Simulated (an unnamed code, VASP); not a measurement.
## One calculation of CuAsS, two programs

```xyz
12
Lattice="11.1060 0.0000 0.0000 0.0000 3.6994 0.0000 0.0000 0.0000 5.2891" Properties=species:S:1:pos:R:3 pbc="T T T"
Cu    1.9372    0.9249    0.3448
Cu    3.6158    2.7746    2.9893
Cu    7.4902    0.9249    2.2998
Cu    9.1687    2.7746    4.9443
As    0.1687    0.9249    1.8466
As    5.3843    2.7746    4.4911
As    5.7216    0.9249    0.7980
As   10.9373    2.7746    3.4425
S     1.8703    2.7746    4.3726
S     3.6827    0.9249    1.7280
S     7.4233    2.7746    3.5611
S     9.2357    0.9249    0.9165
```

Alike in both runs: functional r2SCAN; k mesh 3 × 9 × 6; occupations fermi-dirac, width 0.1 eV; no spin polarisation.

The unnamed code relaxed the structure, and its values are those at the end. VASP's run is a single point on that final structure, the one shown.

```csv
,VASP,unnamed code
version,VASP 6.6.1,unnamed code
potentials or method,"VASP PAW PBE potentials, release 64 (Cu, As, S)",PAW plane waves
plane-wave cutoff (eV),520,500
valence electrons in the cell,88,160
```

|  | VASP | unnamed code | unnamed code less VASP |
| --- | --- | --- | --- |
| pressure (GPa) | 5.5 | 5.5 | -0.07 |
| rms of the force components (eV/Å) | 0.014 | 0.003 | -0.0112 |

VASP's potentials were made for PBE, not for r2SCAN. VASP's potentials hold 88 valence electrons a cell and the unnamed code's 160, so a difference there can come from the potentials and not from the codes. The unnamed code's warnings: stress scf threshold loose.

How long it took:

- unnamed code: 102 s of wall time on 4 threads of an Intel Xeon Platinum 8488C (Sapphire Rapids), started by `dft run input.yaml --threads 4 --pin off --max-ram 10240MiB --backend cpu --events-out ev --progress --plain --runs-dir out`.

Each run was timed once on a host shared with other jobs, which can slow it. The unnamed code's time covers its whole relaxation, of 4 steps. The unnamed code was a development build. These times show the scale of the cost.
